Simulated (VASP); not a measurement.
Write the native input for VASP 6.6.1 that does the following.

* Task: single point
* Functional: PBE
* Potentials or basis: VASP PAW PBE potentials, release 64 (H, Os)
* Cutoff: 600 eV
* k mesh: 18 × 18 × 14
* Occupations: gaussian, width 0.1 eV
* Spin: no spin polarisation
* Dipole correction: no
* Further INCAR settings: ALGO = Normal; EDIFF = 1e-06; NBANDS = 12

The structure of H2Os lies in POSCAR:

```
H2Os
1.0
    2.6923345305      0.0000000000      0.0000000000
    0.0000000000      2.6923345305      0.0000000000
    0.0000000000      0.0000000000      3.5182230735
H Os
2 1
Direct
    0.5000000000      0.5000000000      0.5000000000
    0.0000000000      0.0000000000      0.0000000000
    0.5000000000      0.5000000000      0.0000000000
```

The cell was generated, and may not be a known phase.

The input as run:

INCAR

```
SYSTEM = H2Os
PREC = Accurate
ENCUT = 600
EDIFF = 1E-6
ISMEAR = 0
SIGMA = 0.1
LREAL = .FALSE.
LASPH = .TRUE.
NELM = 120
ALGO = Normal
ISIF = 2
LWAVE = .FALSE.
LCHARG = .FALSE.
GGA = PE
NBANDS = 12
GGA_COMPAT = .FALSE.
```

KPOINTS

```
Automatic mesh
0
G
  18 18 14
  0 0 0
```

Potentials or basis: VASP PAW PBE potentials, release 64 (H, Os).

Run with:

```sh
$ cat potpaw_PBE.64/H/POTCAR potpaw_PBE.64/Os/POTCAR > POTCAR
$ mpirun -np 1 vasp_std > vasp.out
```

Results of the run:

```
Pressure               : 0.6 GPa
Band gap on the k mesh : zero (bands 5 and 6 overlap by 4.93 eV)
```

Caveat: spin-orbit coupling is left out, which moves the levels of the heavy elements.

It took 69 s on 1 thread of Intel Xeon 8481C, with other jobs on the host, peak memory 0.3 GiB.
